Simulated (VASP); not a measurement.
Input of a VASP 6.6.1 run:

The input INCAR:

```
SYSTEM = Li2S
PREC = Accurate
ENCUT = 750
EDIFF = 1E-8
ISMEAR = 0
SIGMA = 0.01
LREAL = .False.
LASPH = .True.
NELM = 120
ALGO = Normal
ISIF = 3
LWAVE = .False.
LCHARG = .True.
GGA = PS
NBANDS = 13
IBRION = 6
NFREE = 2
POTIM = 0.015
NSW = 1
GGA_COMPAT = .False.
```

The input KPOINTS:

```
regular mesh
0
Gamma
  8 8 8
  0 0 0
```

POSCAR

```
Li2S
1.0
    0.0000000000      2.7081260283      2.7081260283
    2.7081260283      0.0000000000      2.7081260283
    2.7081260283      2.7081260283      0.0000000000
Li S
2 1
Direct
    0.2500000000      0.2500000000      0.2500000000
    0.7500000000      0.7500000000      0.7500000000
    0.0000000000      0.0000000000      0.0000000000
```

Potentials or basis: VASP PAW PBE potentials, release 64 (Li_sv, S).

Run with:

```console
$ cat potpaw_PBE.64/Li_sv/POTCAR potpaw_PBE.64/S/POTCAR > POTCAR
$ mpirun -np 1 vasp_std > vasp.out
```

(1) Predict the elastic constants C11, C12, C44.

(2) Predict the Voigt bulk modulus.

(3) Predict the highest phonon frequency at Γ, LO-TO splitting left out.

## Answers

(1) 117, 45, 44 GPa.

(2) 69 GPa.

(3) 451 cm⁻¹.

Pressure term: the cell is under a pressure of 7.0 GPa, the mean of the first three numbers on the first "in kB" line of OUTCAR. With IBRION = 6, VASP's tables follow a convention in which the nine constants of the upper-left block (C11, C12, …, C33) lack the cell's pressure, while stability, moduli and sound speeds follow from the slopes of stress against strain, which include it. So 7.0 GPa was added to those nine, and the others, such as C44, are unchanged. That makes C11 117 GPa in place of 109, and the Voigt bulk modulus 69 GPa in place of 62.

Caveat: the cell is under stress, which shifts elastic constants; the PAW data sets were made with another functional, which shifts forces and pressure a little.

Run time: the PBEsol elastic-constant run behind this (3 atoms in its input) took 31 min of wall time on one MPI rank of virtual AMD Turin. The host was shared with other jobs.
